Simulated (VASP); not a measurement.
# B18N18O (a cell with a defect) in VASP: notebook

The runs below take B18N18O (a cell with a defect) through single point, with PBE, LDA.

Everything below comes from runs of VASP 6.6.1. Logs are shortened: lines on timing, memory, paths and dates and some standing lists are left out, and cuts for length are marked.

### 1 The cell of the first run

The cell holds a defect, 37 atoms: a = 7.465 Å, b = 7.465 Å, c = 6.495 Å, α = 90.00°, β = 90.00°, γ = 120.00°.

### 2 Single point, PBE

File INCAR:

```
SYSTEM = B18N18O
  ALGO = Normal
  EDIFF = 1E-6
  ENCUT = 520
  GGA = PE
  GGA_COMPAT = .False.
  ISIF = 2
  ISMEAR = -1
  LASPH = .True.
  LCHARG = .False.
  LREAL = Auto
  LWAVE = .False.
  NBANDS = 99
  NELM = 120
  PREC = Accurate
  SIGMA = 0.01
```

File KPOINTS:

```
Automatic mesh
0
Gamma
  1 1 1
  0.25 0.25 0.25
```

File POSCAR:

```
B18N18O
1.0
    7.4650312809      0.0000000000      0.0000000000
   -3.7325156404      6.4649067293      0.0000000000
    0.0000000000      0.0000000000      6.4954828800
B N O
18 18 1
Direct
    0.0027731435      0.1779776818      0.2376463929
    0.3255654495      0.1552225538      0.7589549720
    0.0011105571      0.5090555963      0.2414610844
    0.3257470098      0.4885344733      0.7637816273
    0.0116509736      0.8493780251      0.2241438882
    0.3255611423      0.8217744367      0.7558489202
    0.3372378299      0.1787607334      0.2469013245
    0.6589755168      0.1552629289      0.7575525693
    0.3355277324      0.5092519447      0.2406410451
    0.6588208074      0.4883122654      0.7758624928
    0.3360453348      0.8443782693      0.2416964839
    0.6586469925      0.8213616615      0.7677342969
    0.6691024068      0.1787876925      0.2436613980
    0.9922624660      0.1550777084      0.7621118311
    0.6688164521      0.5101253332      0.2744073378
    0.9921267969      0.4885045442      0.7637458581
    0.6652644817      0.8495439937      0.2196562615
    0.9920182109      0.8212971666      0.7692346046
    0.2147516367      0.2658456942      0.7595719620
    0.1147673671      0.0678281559      0.2402042690
    0.2149425920      0.5993229331      0.7565989307
    0.1127939520      0.3994915474      0.2409710932
    0.2145675446      0.9324871024      0.7570904094
    0.1137615247      0.7328647872      0.2363888037
    0.5482796790      0.2661127921      0.7614798085
    0.4464846692      0.0660994039      0.2481073916
    0.5473052881      0.5988489060      0.7796104810
    0.4442115816      0.3982076379      0.2476082746
    0.5483160631      0.9325197868      0.7551845646
    0.4457753530      0.7331369011      0.2346627700
    0.8816014880      0.2659012461      0.7580279005
    0.7795714579      0.0678377725      0.2319517416
    0.8818261204      0.5987597676      0.7799401935
    0.7807333168      0.3980323430      0.2493320071
    0.8815882557      0.9329114180      0.7747470093
    0.7832838486      0.7395504449      0.2043851954
    0.7514148697      0.6763726011      0.4318125460
```

Potentials or basis: VASP PAW PBE potentials, release 64 (B, N, O).

Command:

```bash
$ cat potpaw_PBE.64/B/POTCAR potpaw_PBE.64/N/POTCAR potpaw_PBE.64/O/POTCAR > POTCAR
$ mpirun -np 1 vasp_std > vasp.out
```

OUTCAR:

```text
SYSTEM = B18N18O
   EDIFF = 1E-6
   ENCUT = 520
   GGA = PE
   ISIF = 2
   ISMEAR = -1
   LASPH = .True.
   LREAL = Auto
   NELM = 120
   PREC = Accurate

 ion  position               nearest neighbor table
   1  0.003  0.178  0.238-  22 1.43  20 1.44  32 1.44
   2  0.326  0.155  0.759-  19 1.43  25 1.44  23 1.44
   3  0.001  0.509  0.241-  34 1.43  22 1.43  24 1.45
   4  0.326  0.489  0.764-  21 1.43  27 1.44  19 1.44
   5  0.012  0.849  0.224-  24 1.42  20 1.42  36 1.48
   6  0.326  0.822  0.756-  23 1.43  21 1.44  29 1.44
   7  0.337  0.179  0.247-  28 1.42  26 1.43  20 1.44
   8  0.659  0.155  0.758-  25 1.43  31 1.44  29 1.44
   9  0.336  0.509  0.241-  28 1.42  22 1.44  30 1.45
  10  0.659  0.488  0.776-  27 1.44  25 1.44  33 1.44
  11  0.336  0.844  0.242-  30 1.43  26 1.43  24 1.44
  12  0.659  0.821  0.768-  29 1.43  27 1.44  35 1.44
  13  0.669  0.179  0.244-  34 1.42  32 1.43  26 1.44
  14  0.992  0.155  0.762-  31 1.43  19 1.44  35 1.44
  15  0.669  0.510  0.274-  34 1.46  28 1.46  37 1.48  36 1.55
  16  0.992  0.489  0.764-  33 1.43  31 1.44  21 1.44
  17  0.665  0.850  0.220-  32 1.41  30 1.42  36 1.48
  18  0.992  0.821  0.769-  35 1.44  33 1.44  23 1.44
  19  0.215  0.266  0.760-   2 1.43  14 1.44   4 1.44
  20  0.115  0.068  0.240-   5 1.42   1 1.44   7 1.44
  21  0.215  0.599  0.757-   4 1.43   6 1.44  16 1.44
[... 12 lines left out ...]
  34  0.781  0.398  0.249-  13 1.42   3 1.43  15 1.46
  35  0.882  0.933  0.775-  18 1.44  14 1.44  12 1.44
  36  0.783  0.740  0.204-  17 1.48   5 1.48  37 1.53  15 1.55
  37  0.751  0.676  0.432-  15 1.48  36 1.53

  LATTYP: Found a hexagonal cell.
 ALAT       =     7.4650312809
 C/A-ratio  =     0.8701213211

  Lattice vectors:

 A1 = (   7.4650312809,   0.0000000000,   0.0000000000)
 A2 = (  -3.7325156404,   6.4649067293,   0.0000000000)
 A3 = (   0.0000000000,   0.0000000000,   6.4954828800)

Analysis of symmetry for initial positions (statically):
=====================================================================
 Subroutine PRICEL returns:
 Original cell was already a primitive cell.

 Routine SETGRP: Setting up the symmetry group for a
 hexagonal supercell.

 Subroutine GETGRP returns: Found  1 space group operations
 (whereof  1 operations were pure point group operations)
 out of a pool of 24 trial point group operations.

The static configuration has the point symmetry C_1 .

Analysis of symmetry for dynamics (positions and initial velocities):
=====================================================================
 Subroutine PRICEL returns:
 Original cell was already a primitive cell.

 Routine SETGRP: Setting up the symmetry group for a
 hexagonal supercell.

 Subroutine GETGRP returns: Found  1 space group operations
 (whereof  1 operations were pure point group operations)
 out of a pool of 24 trial point group operations.

The dynamic configuration has the point symmetry C_1 .

 Subroutine INISYM returns: Found  1 space group operations
 (whereof  1 operations are pure point group operations),
 and found     1 'primitive' translations

----------------------------------------------------------------------------------------

                                     Primitive cell

  volume of cell :     313.4768

  direct lattice vectors                    reciprocal lattice vectors
     7.465031281  0.000000000  0.000000000     0.133957912  0.077340636  0.000000000
    -3.732515640  6.464906729  0.000000000     0.000000000  0.154681273  0.000000000
     0.000000000  0.000000000  6.495482880     0.000000000  0.000000000  0.153953142

  length of vectors
     7.465031281  7.465031281  6.495482880     0.154681273  0.154681273  0.153953142

  position of ions in fractional coordinates (direct lattice)
     0.002773144  0.177977682  0.237646393
     0.325565449  0.155222554  0.758954972
     0.001110557  0.509055596  0.241461084
     0.325747010  0.488534473  0.763781627
     0.011650974  0.849378025  0.224143888
     0.325561142  0.821774437  0.755848920
[... 29 lines left out ...]
     0.783283849  0.739550445  0.204385195
     0.751414870  0.676372601  0.431812546

  ion indices of the primitive-cell ions
   primitive index   ion index
                 1           1
                 2           2
                 3           3
                 4           4
                 5           5
                 6           6
[... 29 lines left out ...]
                36          36
                37          37

----------------------------------------------------------------------------------------

 KPOINTS: Automatic mesh

Automatic generation of k-mesh.
 Grid dimensions read from file:
 generate k-points for:    1    1    1

 Generating k-lattice:

  Cartesian coordinates                     Fractional coordinates (reciprocal lattice)
     0.133957912  0.077340636  0.000000000     1.000000000  0.000000000  0.000000000
     0.000000000  0.154681273  0.000000000     0.000000000  1.000000000  0.000000000
     0.000000000  0.000000000  0.153953142     0.000000000  0.000000000  1.000000000

  Length of vectors
     0.154681273  0.154681273  0.153953142

  Shift w.r.t. Gamma in fractional coordinates (k-lattice)
     0.250000000  0.250000000  0.250000000

 Subroutine IBZKPT returns following result:
 ===========================================

 Found      6 irreducible k-points:

 Following reciprocal coordinates:
            Coordinates               Weight
  0.250000  0.250000  0.250000      2.000000
 -0.250000  0.500000  0.250000      2.000000
  0.500000  0.250000  0.250000      2.000000
 -0.250000 -0.250000  0.250000      2.000000
  0.250000  0.500000  0.250000      2.000000
  0.500000 -0.250000  0.250000      2.000000
   k-points           NKPTS =      6   k-points in BZ     NKDIM =      6   number of bands    NBANDS=     99
   number of dos      NEDOS =    301   number of ions     NIONS =     37
   total plane-waves  NPLWV = 150528
   dimension x,y,z NGX =    56 NGY =   56 NGZ =   48
   dimension x,y,z NGXF=   112 NGYF=  112 NGZF=   96
   ions per type =              18  18   1
   NGX,Y,Z   is equivalent  to a cutoff of  12.47, 12.47, 12.29 a.u.
   NGXF,Y,Z  is equivalent  to a cutoff of  24.94, 24.94, 24.57 a.u.
 SYSTEM =  B18N18O
   PREC   = accura    normal or accurate (medium, high low for compatibility)
   ISTART =      0    job   : 0-new  1-cont  2-samecut
   ICHARG =      2    charge: 1-file 2-atom 10-const
   ISPIN  =      1    spin polarized calculation?
   LNONCOLLINEAR =      F non collinear calculations
   LSORBIT =      F    spin-orbit coupling
   LASPH  =      T    aspherical Exc in radial PAW
   ENCUT  =  520.0 eV  38.22 Ry    6.18 a.u.  13.88 13.88 12.08*2*pi/ulx,y,z
   NELM   =    120;   NELMIN=  2; NELMDL= -5     # of ELM steps
   EDIFF  = 0.1E-05   stopping-criterion for ELM
   LREAL  =      T    real-space projection
   EDIFFG = 0.1E-04   stopping-criterion for IOM
   NSW    =      0    number of steps for IOM
   IBRION =     -1    ionic relax: 0-MD 1-quasi-New 2-CG
   NFREE  =      0    steps in history (QN), initial steepest desc. (CG)
   ISIF   =      2    stress and relaxation
   ISYM   =      2    0-nonsym 1-usesym 2-fastsym
   POTIM  = 0.5000    time-step for ionic-motion
   TEBEG  =    0.0;   TEEND  =   0.0 temperature during run
   PSTRESS=    0.0 pullay stress
   NELECT =     150.0000    total number of electrons
   NUPDOWN=      -1.0000    fix difference up-down
   EMIN   =  10.00;   EMAX   =-10.00  energy-range for DOS
   EFERMI =   0.00;   METHOD = LEGACY
   ISMEAR =    -1;   SIGMA  =   0.01  broadening in eV -4-tet -1-fermi 0-gaus
   EFERMI_NEDOS =   21; number of points for ismear=-14 and -15
   IALGO  =     38    algorithm
   IMIX   =      4    mixing-type and parameters
     AMIX     =   0.40;   BMIX     =  1.00
     AMIX_MAG =   1.60;   BMIX_MAG =  1.00
  volume/ion in A,a.u.               =       8.47        57.17
  Fermi-wavevector in a.u.,A,eV,Ry     =   1.280472  2.419742 22.308234  1.639609
  Thomas-Fermi vector in A             =   2.412898
   LORBIT       =      0    0 simple, 1 ext, 2 COOP (PROOUT), +10 PAW based schemes
   GGA     = PE    functional components
   LHFCALC =     F    Hartree Fock is set to
   AEXX    =    0.0000 exact exchange contribution
   IVDW    =     0    specifies the selected vdW correction
   LEPSILON=     F    determine dielectric tensor
   LRPA    =     F    only Hartree local field effects (RPA)
 non-spin polarized calculation
  energy-cutoff  :      520.00
  volume of cell :      313.48
 maximum number of plane-waves:      8452
   NGX = 27   NGY = 27   NGZ = 25

 number of electron     150.0000003 magnetization

 Free energy of the ion-electron system (eV)
  ---------------------------------------------------
  ext. energy  EPLUGINS =         0.00000000
  ---------------------------------------------------
  free energy    TOTEN  =      -319.50850931 eV

  energy without entropy =     -319.50850931  energy(sigma->0) =     -319.50850931

 E-fermi :   2.8313     XC(G=0): -10.4324

 val. band max:        2.5962945711   @ k =   0.2500   0.2500   0.2500
 cond. band min:       6.1060594213   @ k =   0.2500   0.5000   0.2500
 fundamental gap:      3.5097648502
 Fermi energy:         2.8313296948

 k-point     1 :       0.2500    0.2500    0.2500
  band No.  band energies     occupation
      1     -18.7951      2.00000
      2     -14.7144      2.00000
      3     -14.5096      2.00000
      4     -14.3094      2.00000
      5     -14.0754      2.00000
      6     -14.0019      2.00000
[... 79 lines left out ...]
     86       9.6344      0.00000
     87       9.9258      0.00000

 k-point     2 :      -0.2500    0.5000    0.2500
  band No.  band energies     occupation
      1     -18.7951      2.00000
      2     -14.7163      2.00000
      3     -14.5111      2.00000
      4     -14.3060      2.00000
      5     -14.0746      2.00000
      6     -14.0022      2.00000
[... 349 lines left out ...]
     86       9.6867      0.00000
     87       9.7712      0.00000

 k-point     6 :       0.5000   -0.2500    0.2500
  band No.  band energies     occupation
      1     -18.7951      2.00000
      2     -14.7202      2.00000
      3     -14.4939      2.00000
      4     -14.3165      2.00000
      5     -14.0748      2.00000
      6     -14.0053      2.00000
[... 79 lines left out ...]
     86       9.7198      0.00000
     87       9.7553      0.00000
 [bands above 87 left out]

------------------------ aborting loop because EDIFF is reached ----------------------------------------

  FORCE on cell =-STRESS in cart. coord.  units (eV):
  Direction    XX          YY          ZZ          XY          YZ          ZX
  --------------------------------------------------------------------------------------
  -------------------------------------------------------------------------------------
  Total       25.2587370     24.6505282     12.4216823     -1.0333400     -0.2193219     -0.0423218
  in kB      129.0972158    125.9886652     63.4871250     -5.2813931     -1.1209527     -0.2163064
  external PRESSURE =     106.1910020 kB  Pullay stress =       0.0000000 kB

 VOLUME and BASIS-vectors are now :
 -----------------------------------------------------------------------------
  energy-cutoff  :      520.00
  volume of cell :      313.48
      direct lattice vectors                 reciprocal lattice vectors
     7.465031281  0.000000000  0.000000000     0.133957912  0.077340636  0.000000000
    -3.732515640  6.464906729  0.000000000     0.000000000  0.154681273  0.000000000
     0.000000000  0.000000000  6.495482880     0.000000000  0.000000000  0.153953142

 POSITION                                       TOTAL-FORCE (eV/Angst)
 -----------------------------------------------------------------------------------
     -0.64360      1.15061      1.54363        -0.173746      0.076711     -0.001945
      1.85099      1.00350      4.92978         0.190723     -0.100814     -0.011552
     -1.89177      3.29100      1.56841        -0.190623      0.106191     -0.001978
      0.60825      3.15833      4.96113         0.176769     -0.116217      0.019448
     -3.08334      5.49115      1.45592        -0.102631      0.138417     -0.026485
     -0.63696      5.31270      4.90960         0.174623     -0.099971     -0.000198
[... 29 lines left out ...]
      3.08685      4.78112      1.32758         0.095588     -0.012663     -0.078646
      3.08476      4.37269      2.80483        -0.031786      0.046606      0.201153
 -----------------------------------------------------------------------------------
    total drift:                               -0.005794      0.003972      0.000355

  FREE ENERGIE OF THE ION-ELECTRON SYSTEM (eV)
  ---------------------------------------------------
  free  energy   TOTEN  =      -319.5085093093 eV

  energy  without entropy=     -319.5085093093  energy(sigma->0) =     -319.50850931
```

It took 5.7 min on 1 thread of Intel Xeon 8481C, shared host; peak memory 0.44 GiB.

What came out:

```
Free energy            : -319.5085 eV
Pressure               : 10.6 GPa
Largest force          : 0.304 eV/Å
Band gap on the k mesh : 3.51 eV
```

Forces on the atoms (eV/Å):
```
B   -0.174  0.077 -0.002
B    0.191 -0.101 -0.012
B   -0.191  0.106 -0.002
B    0.177 -0.116  0.019
B   -0.103  0.138 -0.026
B    0.175 -0.100  0.000
B   -0.121  0.091 -0.020
B    0.191 -0.098 -0.001
B   -0.169  0.054  0.006
B    0.162 -0.091  0.011
B   -0.211  0.080  0.006
B    0.162 -0.119  0.017
B   -0.160  0.099  0.026
B    0.159 -0.102  0.006
B   -0.107 -0.031 -0.085
B    0.184 -0.100 -0.017
B   -0.176  0.058  0.017
B    0.163 -0.106 -0.030
N   -0.182  0.116 -0.009
N    0.116 -0.133 -0.096
N   -0.207  0.098  0.010
N    0.278 -0.123  0.012
N   -0.172  0.099  0.002
N    0.191 -0.042  0.019
N   -0.190  0.094  0.004
N    0.117 -0.061 -0.011
N   -0.152  0.105  0.009
N    0.113 -0.090  0.052
N   -0.174  0.101 -0.006
N    0.222 -0.100 -0.017
N   -0.184  0.097  0.000
N    0.201 -0.065  0.052
N   -0.165  0.117  0.014
N    0.115 -0.092 -0.054
N   -0.142  0.107 -0.018
N    0.096 -0.013 -0.079
O   -0.032  0.047  0.201
```

### 3 Single point, LDA

File INCAR:

```
  PREC = Accurate
  ENCUT = 520
  EDIFF = 1E-6
  ISMEAR = -1
  SIGMA = 0.01
  LREAL = Auto
  LASPH = T
  NELM = 120
  ALGO = Normal
  ISIF = 2
  LWAVE = F
  LCHARG = F
  NBANDS = 99
  GGA_COMPAT = F
```

KPOINTS is that of step 2.

File POSCAR:

```
B18N18O
1.0
    7.4650312800      0.0000000000      0.0000000000
   -3.7325156400      6.4649067300      0.0000000000
    0.0000000000      0.0000000000      6.4954828800
B N O
18 18 1
Direct
   -0.1871885900      0.3480887000      0.2438172900
    0.5218696500     -0.0329581900      0.7800000700
   -0.1855574700      0.6807752000      0.2321024900
    0.5216621900      0.3004782900      0.7563570000
   -0.1761082100      1.0188102700      0.2235024600
    0.5211153300      0.6340622300      0.7644462400
    0.1477274800      0.3474743900      0.2456565900
    0.8549723700     -0.0321043500      0.7649153200
    0.1471772700      0.6824840500      0.2453947400
    0.8549190300      0.3004172200      0.7690701600
    0.1489520300      1.0144033800      0.2378998000
    0.8549295900      0.6341053900      0.7518122100
    0.4807647200      0.3462547600      0.2376765900
    1.1886126600     -0.0325670200      0.7555595000
    0.4764518000      0.6714494400      0.2255239100
    1.1883115700      0.3007590900      0.7562085800
    0.4795149800      1.0162767500      0.2744207200
    1.1884804200      0.6340514300      0.7678889500
    0.4109775800      0.0779610800      0.7634993300
   -0.0742458800      0.2375220100      0.2433930400
    0.4108498800      0.4116792300      0.7526742900
   -0.0753031400      0.5705447000      0.2432273200
    0.4100247300      0.7435989000      0.7880683900
   -0.0735716400      0.9035686200      0.2270655400
    0.7453751100      0.0787832800      0.7903705200
    0.2582767300      0.2368024000      0.2423144100
    0.7442823500      0.4113922000      0.7567024900
    0.2577766100      0.5695732800      0.2456105400
    0.7438614300      0.7452474900      0.7537840900
    0.2553552400      0.9027900700      0.2441392200
    1.0774923900      0.0782942600      0.7521077600
    0.5924939100      0.2398951400      0.2420794400
    1.0774339100      0.4114903000      0.7618165300
    0.5915790900      0.5687491100      0.2279142100
    1.0776168700      0.7447884400      0.7556669600
    0.5952253700      0.9002516800      0.2175068000
    0.5586612300      0.9399162700      0.4386739900
```

Potentials or basis: VASP PAW LDA potentials, release 64 (B, N, O).

Command:

```bash
$ cat potpaw_LDA.64/B/POTCAR potpaw_LDA.64/N/POTCAR potpaw_LDA.64/O/POTCAR > POTCAR
$ mpirun -np 1 vasp_std > vasp.out
```

Wall time 8.4 min (1 thread of Intel Xeon 8481C, shared host); peak memory 0.35 GiB.

The run converged. Its results:

* Free energy: -351.6859 eV
* Pressure: 2.5 GPa
* Largest force: 0.231 eV/Å
* Band gap on the k mesh: 3.15 eV

Forces in eV/Å, atoms in the order of the input:
```
B   -0.121  0.092 -0.024
B    0.178 -0.102 -0.073
B   -0.150  0.083 -0.011
B    0.172 -0.114  0.020
B   -0.203  0.080 -0.010
B    0.167 -0.083 -0.012
B   -0.137  0.081  0.000
B    0.175 -0.089 -0.018
B   -0.142  0.064 -0.036
B    0.159 -0.106  0.027
B   -0.191  0.067 -0.007
B    0.177 -0.106  0.012
B   -0.148  0.109 -0.009
B    0.172 -0.112  0.020
B   -0.155  0.152 -0.040
B    0.194 -0.105  0.002
B   -0.122  0.048 -0.055
B    0.163 -0.091  0.026
N   -0.138  0.117 -0.013
N    0.129 -0.076 -0.057
N   -0.170  0.081  0.065
N    0.194 -0.110 -0.043
N   -0.133  0.112 -0.055
N    0.198 -0.025  0.062
N   -0.173  0.094 -0.096
N    0.115 -0.046 -0.018
N   -0.169  0.115  0.015
N    0.138 -0.074 -0.069
N   -0.173  0.092  0.094
N    0.204 -0.094  0.010
N   -0.194  0.095  0.082
N    0.152 -0.088  0.023
N   -0.172  0.101  0.021
N    0.105 -0.135  0.059
N   -0.181  0.096  0.033
N    0.057 -0.083  0.177
O    0.024 -0.039 -0.102
```

Stress tensor (GPa, compression positive):
```
 2.57  0.01  0.15
 0.01  2.66 -0.16
 0.15 -0.16  2.12
```

Levels at points of the mesh, in eV from the valence-band top:
| k point | band 73 | band 74 | band 75 | band 76 | band 77 | band 78 |
| --- | --- | --- | --- | --- | --- | --- |
| (0.25, 0.25, 0.25) | -0.62 | -0.32 | 0.00 | 3.18 | 4.10 | 4.90 |
